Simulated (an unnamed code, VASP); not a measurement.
SnHSeS in VASP and in the unnamed code

```
Sn S Se H
1.0
     3.67026    0.00000    0.00000
    -1.83513    3.17854    0.00000
     0.00000    0.00000   20.33300
Sn S Se H
1 1 1 1
Direct
  0.00000 0.00000 0.28263
  0.33333 0.66667 0.36065
  0.33333 0.66667 0.19672
  0.11111 0.88889 0.34589
```

Alike in both runs: task single point; functional PBE; dispersion D3(BJ); k mesh 9 × 9 × 1; occupations gaussian, width 0.05 eV; collinear spin.

|  | VASP | unnamed code |
| --- | --- | --- |
| version | VASP 6.6.1 | unnamed code |
| potentials or method | VASP PAW PBE potentials, release 64 (Sn_d, S, Se, H) | scalar-relativistic, plane waves, PAW |
| plane-wave cutoff (eV) | 400 | 420 |
| valence electrons in the cell | 27 | 37 |

VASP gave:

* gap on the k mesh at the Fermi level (eV): none
* rms of the force components (eV/Å): 3.685
* net moment per atom (μB): 0.00

**Question.** Estimate the unnamed code's values.

**Answer.** gap on the k mesh at the Fermi level (eV): none; rms of the force components (eV/Å): 3.737; net moment per atom (μB): 0.00.

Atom by atom the forces differ by 0.054 eV/Å (rms over components). A gap of «none» marks a metal or a gap that the smearing closes. VASP's potentials hold 27 valence electrons a cell and the unnamed code's 37, so a difference there can come from the potentials and not from the codes. The unnamed code's warnings: filled band counts differ across k points, seeded moment not kept.

How long it took:

- unnamed code: 38 s of wall time on 1 thread of an Arm Neoverse V2, started by `dft run input.yaml --threads 1 --pin off --max-ram 3072MiB --backend cpu --events-out ev --progress --plain --runs-dir out`.

Each run was timed once on a shared host, so it is rough. A time includes anything else that the run computed. The unnamed code was a development build.
